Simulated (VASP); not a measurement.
The system is Pb.

```
Pb
1.0
     0.00000    2.47525    2.47525
     2.47525    0.00000    2.47525
     2.47525    2.47525    0.00000
Pb
1
Direct
  0.00000 0.00000 0.00000
```

- Program: VASP 6.6.1
- Task: relaxation of cell and atoms
- Functional: PBE
- Potentials or basis: VASP PAW PBE potentials, release 64 (Pb_d)
- Cutoff: 500 eV
- k mesh: 11 × 11 × 11
- Occupations: fermi-dirac, width 0.1 eV
- Spin: no spin polarisation

At the start: pressure 2.2 GPa; volume 30.33 Å³/atom.

How do energy, volume and symmetry change on relaxing?

Over 3 steps the energy falls by 10.1 meV/atom and the volume is 31.88 Å³/atom (+5.1 %); space group Fm-3m (No. 225, to 0.1 Å) before and after.

Step by step:
```tsv
step	energy change (eV)	largest force (eV/Å)	pressure (GPa)	volume (Å³)
1	0.0000	0.0000	2.20	30.33
2	-0.0098	0.0000	-0.36	32.19
3	-0.0101	0.0000	0.00	31.88
```

Final structure:
```
CELL_PARAMETERS angstrom
0.00000 2.51678 2.51678
2.51678 0.00000 2.51678
2.51678 2.51678 0.00000
ATOMIC_POSITIONS crystal
Pb 0.00000 0.00000 0.00000
```

The PBE cell relaxation behind this took 58 s on one MPI rank of Intel Xeon (Emerald Rapids). Launch command: `mpirun -np 1 vasp_std > vasp.out`. The host was shared, so the time is rough.
